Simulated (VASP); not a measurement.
# InGaAs2 in VASP: a series of runs

InGaAs2 is run at these levels: r2SCAN; tasks: single point.

Program: VASP 6.6.1. These are calculated values, not measurements. Logs are shortened: lines on timing, memory, paths and dates and some standing lists are left out, and cuts for length are marked.

## 1. The cell of the first run

Symmetry: Pmm2, No. 25, orthorhombic system. The conventional cell has a = 4.156 Å, b = 4.210 Å, c = 5.914 Å, α = 90.00°, β = 90.00°, γ = 90.00°. Ga (site symmetry mm2) has 4 As at 2.49 to 2.50 Å within 3.3 Å. As (site symmetry mm2) has 2 Ga at 2.49 Å and 2 In at 2.63 Å within 3.3 Å. Within 3.3 Å of As (site symmetry mm2) lie 2 Ga at 2.50 Å and 2 In at 2.63 Å. In (site symmetry mm2) has 4 As at 2.63 Å within 3.5 Å.

## 2. Single point, r2SCAN (uniaxial x strain +1.3%)

The input, POSCAR:

```
InGaAs2
1.0
    4.2095924046      0.0000000000      0.0000000000
    0.0000000000      4.1559802593      0.0000000000
    0.0000000000      0.0000000000      5.9135166472
Ga As In
1 2 1
Direct
    0.0000000000      0.0000000000     -0.0007113349
    0.0000000000      0.5000000000      0.2310868894
    0.5000000000      0.0000000000      0.7706955734
    0.5000000000      0.5000000000      0.4989288720
```

The input, INCAR.step1:

```
PREC = Accurate ; ENCUT = 520
ISMEAR = -1 ; SIGMA = 0.02
LREAL = False ; LASPH = True
NELM = 100 ; NBANDS = 26
GGA = PE ; ALGO = Normal
EDIFF = 1E-4 ; LWAVE = True
LCHARG = False
```

The input, INCAR.step2:

```
PREC = Accurate ; ENCUT = 520
EDIFF = 1E-7 ; ISMEAR = -1
SIGMA = 0.02 ; LREAL = False
LASPH = True ; NELM = 100
ALGO = Normal ; ISIF = 2
LWAVE = False ; LCHARG = False
METAGGA = R2SCAN ; LMIXTAU = True
NBANDS = 26 ; ISTART = 1
```

The input, KPOINTS:

```
Automatic mesh
0
Gamma
  6 6 4
```

Potentials or basis: VASP PAW PBE potentials, release 64 (Ga_d, As, In_d).

Launch:

```bash
cat potpaw_PBE.64/Ga_d/POTCAR potpaw_PBE.64/As/POTCAR potpaw_PBE.64/In_d/POTCAR > POTCAR
cp INCAR.step1 INCAR
mpirun -np 1 vasp_std > vasp.out
cp INCAR.step2 INCAR
mpirun -np 1 vasp_std > vasp.out
```

OUTCAR:

```text
PREC = Accurate
   ENCUT = 520
   EDIFF = 1E-7
   ISMEAR = -1
   LREAL = False
   LASPH = True
   NELM = 100
   ISIF = 2
   METAGGA = R2SCAN
   ISTART = 1

 ion  position               nearest neighbor table
   1  0.000  0.000  0.999-   2 2.49   2 2.49   3 2.50   3 2.50
   2  0.000  0.500  0.231-   1 2.49   1 2.49   4 2.63   4 2.63
   3  0.500  0.000  0.771-   1 2.50   1 2.50   4 2.63   4 2.63
   4  0.500  0.500  0.499-   3 2.63   3 2.63   2 2.63   2 2.63

  LATTYP: Found a simple orthorhombic cell.
 ALAT       =     4.1559802593
 B/A-ratio  =     1.0129000000
 C/A-ratio  =     1.4228933436

  Lattice vectors:

 A1 = (   0.0000000000,  -4.1559802593,   0.0000000000)
 A2 = (   4.2095924046,   0.0000000000,   0.0000000000)
 A3 = (   0.0000000000,   0.0000000000,   5.9135166472)

Analysis of symmetry for initial positions (statically):
=====================================================================
 Subroutine PRICEL returns:
 Original cell was already a primitive cell.

 Routine SETGRP: Setting up the symmetry group for a
 simple orthorhombic supercell.

 Subroutine GETGRP returns: Found  4 space group operations
 (whereof  4 operations were pure point group operations)
 out of a pool of  8 trial point group operations.

The static configuration has the point symmetry C_2v.

Analysis of symmetry for dynamics (positions and initial velocities):
=====================================================================
 Subroutine PRICEL returns:
 Original cell was already a primitive cell.

 Routine SETGRP: Setting up the symmetry group for a
 simple orthorhombic supercell.

 Subroutine GETGRP returns: Found  4 space group operations
 (whereof  4 operations were pure point group operations)
 out of a pool of  8 trial point group operations.

The dynamic configuration has the point symmetry C_2v.

 Subroutine INISYM returns: Found  4 space group operations
 (whereof  4 operations are pure point group operations),
 and found     1 'primitive' translations

----------------------------------------------------------------------------------------

                                     Primitive cell

  volume of cell :     103.4569

  direct lattice vectors                    reciprocal lattice vectors
     4.209592405  0.000000000  0.000000000     0.237552690  0.000000000  0.000000000
     0.000000000  4.155980259  0.000000000     0.000000000  0.240617120  0.000000000
     0.000000000  0.000000000  5.913516647     0.000000000  0.000000000  0.169104115

  length of vectors
     4.209592405  4.155980259  5.913516647     0.237552690  0.240617120  0.169104115

  position of ions in fractional coordinates (direct lattice)
     0.000000000  0.000000000  0.999288665
     0.000000000  0.500000000  0.231086889
     0.500000000  0.000000000  0.770695573
     0.500000000  0.500000000  0.498928872

  ion indices of the primitive-cell ions
   primitive index   ion index
                 1           1
                 2           2
                 3           3
                 4           4

----------------------------------------------------------------------------------------

 KPOINTS: Automatic mesh

Automatic generation of k-mesh.
 Grid dimensions read from file:
 generate k-points for:    6    6    4

 Generating k-lattice:

  Cartesian coordinates                     Fractional coordinates (reciprocal lattice)
     0.039592115  0.000000000  0.000000000     0.166666667  0.000000000  0.000000000
     0.000000000  0.040102853  0.000000000     0.000000000  0.166666667  0.000000000
     0.000000000  0.000000000  0.042276029     0.000000000  0.000000000  0.250000000

  Length of vectors
     0.039592115  0.040102853  0.042276029

  Shift w.r.t. Gamma in fractional coordinates (k-lattice)
     0.000000000  0.000000000  0.000000000

 Subroutine IBZKPT returns following result:
 ===========================================

 Found     48 irreducible k-points:

 Following reciprocal coordinates:
            Coordinates               Weight
  0.000000  0.000000  0.000000      1.000000
  0.166667  0.000000  0.000000      2.000000
  0.333333  0.000000  0.000000      2.000000
  0.500000  0.000000  0.000000      1.000000
  0.000000  0.166667  0.000000      2.000000
  0.166667  0.166667  0.000000      4.000000
[... 16 lines left out ...]
  0.333333  0.166667  0.250000      8.000000
  0.500000  0.166667  0.250000      4.000000
 [... further k-points ...]
   k-points           NKPTS =     48   k-points in BZ     NKDIM =     48   number of bands    NBANDS=     26
   number of dos      NEDOS =    301   number of ions     NIONS =      4
   total plane-waves  NPLWV =  49152
   dimension x,y,z NGX =    32 NGY =   32 NGZ =   48
   dimension x,y,z NGXF=    64 NGYF=   64 NGZF=   96
   ions per type =               1   2   1
   NGX,Y,Z   is equivalent  to a cutoff of  12.64, 12.80, 13.49 a.u.
   NGXF,Y,Z  is equivalent  to a cutoff of  25.27, 25.60, 26.99 a.u.
 SYSTEM =  unknown system
   PREC   = accura    normal or accurate (medium, high low for compatibility)
   ISTART =      1    job   : 0-new  1-cont  2-samecut
   ICHARG =      0    charge: 1-file 2-atom 10-const
   ISPIN  =      1    spin polarized calculation?
   LNONCOLLINEAR =      F non collinear calculations
   LSORBIT =      F    spin-orbit coupling
   LASPH  =      T    aspherical Exc in radial PAW
   ENCUT  =  520.0 eV  38.22 Ry    6.18 a.u.   7.83  7.73 11.00*2*pi/ulx,y,z
   NELM   =    100;   NELMIN=  2; NELMDL=  0     # of ELM steps
   EDIFF  = 0.1E-06   stopping-criterion for ELM
   LREAL  =      F    real-space projection
   EDIFFG = 0.1E-05   stopping-criterion for IOM
   NSW    =      0    number of steps for IOM
   IBRION =     -1    ionic relax: 0-MD 1-quasi-New 2-CG
   NFREE  =      0    steps in history (QN), initial steepest desc. (CG)
   ISIF   =      2    stress and relaxation
   ISYM   =      2    0-nonsym 1-usesym 2-fastsym
   POTIM  = 0.5000    time-step for ionic-motion
   TEBEG  =    0.0;   TEEND  =   0.0 temperature during run
   PSTRESS=    0.0 pullay stress
   NELECT =      36.0000    total number of electrons
   NUPDOWN=      -1.0000    fix difference up-down
   EMIN   =  10.00;   EMAX   =-10.00  energy-range for DOS
   EFERMI =   0.00;   METHOD = LEGACY
   ISMEAR =    -1;   SIGMA  =   0.02  broadening in eV -4-tet -1-fermi 0-gaus
   EFERMI_NEDOS =   21; number of points for ismear=-14 and -15
   IALGO  =     38    algorithm
   IMIX   =      4    mixing-type and parameters
     AMIX     =   0.40;   BMIX     =  1.00
     AMIX_MAG =   1.60;   BMIX_MAG =  1.00
  volume/ion in A,a.u.               =      25.86       174.54
  Fermi-wavevector in a.u.,A,eV,Ry     =   1.151479  2.175979 18.040006  1.325903
  Thomas-Fermi vector in A             =   2.288136
   LORBIT       =      0    0 simple, 1 ext, 2 COOP (PROOUT), +10 PAW based schemes
   METAGGA = R2SCAN    functional components
   LHFCALC =     F    Hartree Fock is set to
   AEXX    =    0.0000 exact exchange contribution
   IVDW    =     0    specifies the selected vdW correction
   LEPSILON=     F    determine dielectric tensor
   LRPA    =     F    only Hartree local field effects (RPA)
 non-spin polarized calculation
  energy-cutoff  :      520.00
  volume of cell :      103.46
 maximum number of plane-waves:      2812
 NGX is ok and might be reduce to    32
   NGX = 15   NGY = 15   NGZ = 21

 number of electron      35.9999988 magnetization

 Free energy of the ion-electron system (eV)
  ---------------------------------------------------
  ext. energy  EPLUGINS =         0.00000000
  ---------------------------------------------------
  free energy    TOTEN  =       -65.00337153 eV

  energy without entropy =      -65.00333246  energy(sigma->0) =      -65.00335200

 E-fermi :   3.8982     XC(G=0):  -9.7978

 val. band max:        3.8112901131   @ k =   0.0000   0.0000   0.0000
 cond. band min:       3.9847803883   @ k =   0.0000   0.0000   0.0000
 fundamental gap:      0.1734902752
 Fermi energy:         3.8982442751

 k-point     1 :       0.0000    0.0000    0.0000
  band No.  band energies     occupation
      1     -11.5585      2.00000
      2     -11.4902      2.00000
      3     -11.4885      2.00000
      4     -11.4514      2.00000
      5     -11.4137      2.00000
      6     -11.1455      2.00000
[... 18 lines left out ...]
     25      11.6851      0.00000
     26      13.6171      0.00000

 k-point     2 :       0.1667    0.0000    0.0000
  band No.  band energies     occupation
      1     -11.5537      2.00000
      2     -11.4965      2.00000
      3     -11.4895      2.00000
      4     -11.4489      2.00000
      5     -11.4153      2.00000
      6     -11.1352      2.00000
[... 18 lines left out ...]
     25      12.3860      0.00000
     26      12.4468      0.00000

 k-point     3 :       0.3333    0.0000    0.0000
  band No.  band energies     occupation
      1     -11.5440      2.00000
      2     -11.5123      2.00000
      3     -11.4881      2.00000
      4     -11.4440      2.00000
      5     -11.4186      2.00000
      6     -11.1200      2.00000
[... 18 lines left out ...]
     25      11.0241      0.00000
     26      11.3786      0.00000

 k-point     4 :       0.5000    0.0000    0.0000
  band No.  band energies     occupation
      1     -11.5382      2.00000
      2     -11.5213      2.00000
      3     -11.4874      2.00000
      4     -11.4416      2.00000
      5     -11.4202      2.00000
      6     -11.1189      2.00000
[... 18 lines left out ...]
     25       9.9327      0.00000
     26      10.2111      0.00000
[... 496 lines left out ...]
      1     -11.5487      2.00000
      2     -11.5051      2.00000
      3     -11.4864      2.00000
      4     -11.4466      2.00000
      5     -11.4175      2.00000
      6     -11.1356      2.00000
[... 18 lines left out ...]
     25       9.7084      0.00000
     26      12.0462      0.00000

 k-point    23 :       0.3333    0.1667    0.2500
  band No.  band energies     occupation
      1     -11.5433      2.00000
      2     -11.5201      2.00000
      3     -11.4832      2.00000
      4     -11.4429      2.00000
      5     -11.4211      2.00000
      6     -11.1191      2.00000
[... 18 lines left out ...]
     25      10.0103      0.00000
     26      11.6020      0.00000

 k-point    24 :       0.5000    0.1667    0.2500
  band No.  band energies     occupation
      1     -11.5404      2.00000
      2     -11.5283      2.00000
      3     -11.4815      2.00000
      4     -11.4408      2.00000
      5     -11.4229      2.00000
      6     -11.1165      2.00000
[... 18 lines left out ...]
     25      10.3831      0.00000
     26      10.6704      0.00000

 [... further k-points ...]

------------------------ aborting loop because EDIFF is reached ----------------------------------------

  FORCE on cell =-STRESS in cart. coord.  units (eV):
  Direction    XX          YY          ZZ          XY          YZ          ZX
  --------------------------------------------------------------------------------------
  -------------------------------------------------------------------------------------
  Total       -0.9552245     -0.1829233     -0.3833405      0.0000000      0.0000000      0.0000000
  in kB      -14.7930140     -2.8328281     -5.9365749      0.0000000      0.0000000      0.0000000
  external PRESSURE =      -7.8541390 kB  Pullay stress =       0.0000000 kB

 VOLUME and BASIS-vectors are now :
 -----------------------------------------------------------------------------
  energy-cutoff  :      520.00
  volume of cell :      103.46
      direct lattice vectors                 reciprocal lattice vectors
     4.209592405  0.000000000  0.000000000     0.237552690  0.000000000  0.000000000
     0.000000000  4.155980259  0.000000000     0.000000000  0.240617120  0.000000000
     0.000000000  0.000000000  5.913516647     0.000000000  0.000000000  0.169104115

 POSITION                                       TOTAL-FORCE (eV/Angst)
 -----------------------------------------------------------------------------------
      0.00000      0.00000      5.90931         0.000000      0.000000      0.008115
      0.00000      2.07799      1.36654         0.000000      0.000000      0.001393
      2.10480      0.00000      4.55752         0.000000      0.000000     -0.007009
      2.10480      2.07799      2.95042         0.000000      0.000000     -0.002499
 -----------------------------------------------------------------------------------
    total drift:                                0.000000      0.000000      0.011151

  FREE ENERGIE OF THE ION-ELECTRON SYSTEM (eV)
  ---------------------------------------------------
  free  energy   TOTEN  =       -65.0033715340 eV

  energy  without entropy=      -65.0033324645  energy(sigma->0) =      -65.00335200
```

Wall time 4.2 min (1 thread of Intel Xeon Platinum 8488C (Sapphire Rapids), shared host); peak memory 0.32 GiB.

Results:

| Property | Result |
| --- | --- |
| Free energy | -65.0034 eV |
| Pressure | -0.8 GPa |
| Largest force | 0.008 eV/Å |
| Band gap on the k mesh | 0.17 eV |

Forces on the atoms (eV/Å):
```
Ga   0.000  0.000  0.008
As   0.000  0.000  0.001
As   0.000  0.000 -0.007
In   0.000  0.000 -0.002
```

Caveat: the cell differs from its parent crystal (uniaxial x strain +1.3%); the PAW data sets were made with another functional, which shifts forces and pressure a little; spin-orbit coupling is left out, which moves the levels of the heavy elements.

## 3. Single point, r2SCAN (strain +4.7%)

The input, POSCAR:

```
InGaAs2
1.0
    4.3496489394      0.0000000000      0.0000000000
    0.0000000000      4.3496489394      0.0000000000
    0.0000000000      0.0000000000      6.1890865230
Ga As In
1 2 1
Direct
    0.0000000000      0.0000000000      0.0000000000
    0.0000000000      0.5000000000      0.2319781077
    0.5000000000      0.0000000000      0.7680218923
    0.5000000000      0.5000000000      0.5000000000
```

The input, INCAR.step1:

```
SYSTEM = InGaAs2
PREC = Accurate ; ENCUT = 520
ISMEAR = -1 ; SIGMA = 0.02
LREAL = .FALSE. ; LASPH = .TRUE.
NELM = 100 ; NBANDS = 26
GGA = PE ; ALGO = Normal
EDIFF = 1E-4 ; LWAVE = .TRUE.
LCHARG = .FALSE.
```

The input, INCAR.step2:

```
SYSTEM = InGaAs2
PREC = Accurate ; ENCUT = 520
EDIFF = 1E-7 ; ISMEAR = -1
SIGMA = 0.02 ; LREAL = .FALSE.
LASPH = .TRUE. ; NELM = 100
ALGO = Normal ; ISIF = 2
LWAVE = .FALSE. ; LCHARG = .TRUE.
METAGGA = R2SCAN ; LMIXTAU = .TRUE.
LELF = .TRUE. ; LVHAR = .TRUE.
NBANDS = 26 ; ISTART = 1
```

The input, KPOINTS:

```
regular mesh
0
G
  6 6 4
  0 0 0
```

Potentials or basis: VASP PAW PBE potentials, release 64 (Ga_d, As, In_d).

Launch:

```bash
cat potpaw_PBE.64/Ga_d/POTCAR potpaw_PBE.64/As/POTCAR potpaw_PBE.64/In_d/POTCAR > POTCAR
cp INCAR.step1 INCAR
mpirun -np 1 vasp_std > vasp.out
cp INCAR.step2 INCAR
mpirun -np 1 vasp_std > vasp.out
```

It took 3 min on 1 thread of Intel Xeon Platinum 8488C (Sapphire Rapids), shared host; peak memory 0.29 GiB.

Results (log left out):

* Free energy: -64.6793 eV
* Pressure: -6.2 GPa
* Band gap on the k mesh: zero (filled and empty bands touch)

Forces in eV/Å, atoms in the order of the input:
```
Ga   0.000  0.000  0.000
As   0.000  0.000  0.003
As   0.000  0.000 -0.003
In   0.000  0.000  0.000
```

Stress tensor (GPa, compression positive):
```
-6.22  0.00  0.00
 0.00 -6.22  0.00
 0.00  0.00 -6.30
```

Levels at points of the mesh, in eV from the Fermi level:
```tsv
k point	band 14	band 15	band 16	band 17	band 18	band 19	band 20	band 21	band 22	band 23
(0.00, 0.00, 0.00)	-2.15	-2.15	-0.54	-0.11	0.00	0.00	2.00	2.09	4.05	4.05
(0.50, 0.00, 0.00)	-4.68	-2.71	-2.48	-1.22	-0.71	2.08	2.99	5.04	5.07	5.42
(0.50, 0.50, 0.00)	-5.37	-2.25	-2.12	-2.12	-1.97	1.93	1.96	1.96	2.19	8.96
(0.00, 0.00, 0.50)	-3.78	-1.58	-1.58	-1.02	-1.02	1.98	2.40	3.02	3.09	6.12
(0.50, 0.00, 0.50)	-5.41	-1.19	-0.94	-0.92	-0.65	0.62	1.10	4.58	4.85	4.95
(0.50, 0.50, 0.50)	-5.18	-2.74	-2.69	-2.57	-2.57	3.96	4.03	4.65	4.65	5.10
```

Caveat: the cell differs from its parent crystal (strain +4.7%); the cell stands under tension; semilocal functionals underestimate gaps, so a narrow gap can read as zero; the PAW data sets were made with another functional, which shifts forces and pressure a little; spin-orbit coupling is left out, which moves the levels of the heavy elements.
